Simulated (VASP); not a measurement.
Write the native input for VASP 6.6.1 that does the following.

```
Task                   : single point
Functional             : PBE
Potentials or basis    : VASP PAW PBE potentials, release 64 (As, S, Te)
Cutoff                 : 520 eV
k mesh                 : 8 × 8 × 8
Occupations            : fermi-dirac, width 0.02 eV
Spin                   : no spin polarisation
Dipole correction      : no
Further INCAR settings : ALGO = Normal; EDIFF = 1e-06; NBANDS = 22
```

The structure of TeAs2S2 lies in POSCAR:

```
TeAs2S2
1.0
    1.8832665111      1.0873044272      9.2682243471
   -1.8832665111      1.0873044272      9.2682243471
    0.0000000000     -2.1746088543      9.2682243471
As S Te
2 2 1
Direct
    0.4041420243      0.4041420243      0.4041420243
    0.5958579757      0.5958579757      0.5958579757
    0.2162241301      0.2162241301      0.2162241301
    0.7837758699      0.7837758699      0.7837758699
    0.0000000000      0.0000000000      0.0000000000
```

One way to write it, as run:

INCAR

```
SYSTEM = TeAs2S2
PREC     = Accurate       ! precision mode
ENCUT    = 520            ! plane-wave cutoff, eV
EDIFF    = 1E-6           ! SCF threshold, eV
ISMEAR   = -1             ! smearing method
SIGMA    = 0.02           ! smearing width, eV
LREAL    = .False.        ! projectors in reciprocal space
LASPH    = .True.         ! aspherical terms in the spheres
NELM     = 60             ! most SCF steps
ALGO     = Normal         ! electronic algorithm
ISIF     = 2              ! what is computed and relaxed
LWAVE    = .False.        ! write WAVECAR
LCHARG   = .True.         ! write CHGCAR
GGA      = PE             ! functional
LELF     = .True.         ! ELF
LVHAR    = .True.       
NBANDS   = 22             ! bands
```

KPOINTS

```
Automatic mesh
0
Gamma
  8 8 8
  0 0 0
```

Potentials or basis: VASP PAW PBE potentials, release 64 (As, S, Te).

The run is started by

```bash
$ cat potpaw_PBE.64/As/POTCAR potpaw_PBE.64/S/POTCAR potpaw_PBE.64/Te/POTCAR > POTCAR
$ mpirun -np 1 vasp_std > vasp.out
```

It gave:

The pressure is 2.1 GPa. The largest force is 0.043 eV/Å and the band gap on the k mesh is 0.64 eV.

Caveat: semilocal functionals underestimate gaps, and a narrow one can read as zero; spin-orbit coupling is left out, which moves the levels of the heavy elements.

Run time: 23 min on 1 thread of AMD EPYC 7R43 64-Core Processor (Zen 3), on a shared host, peak memory 0.77 GiB.
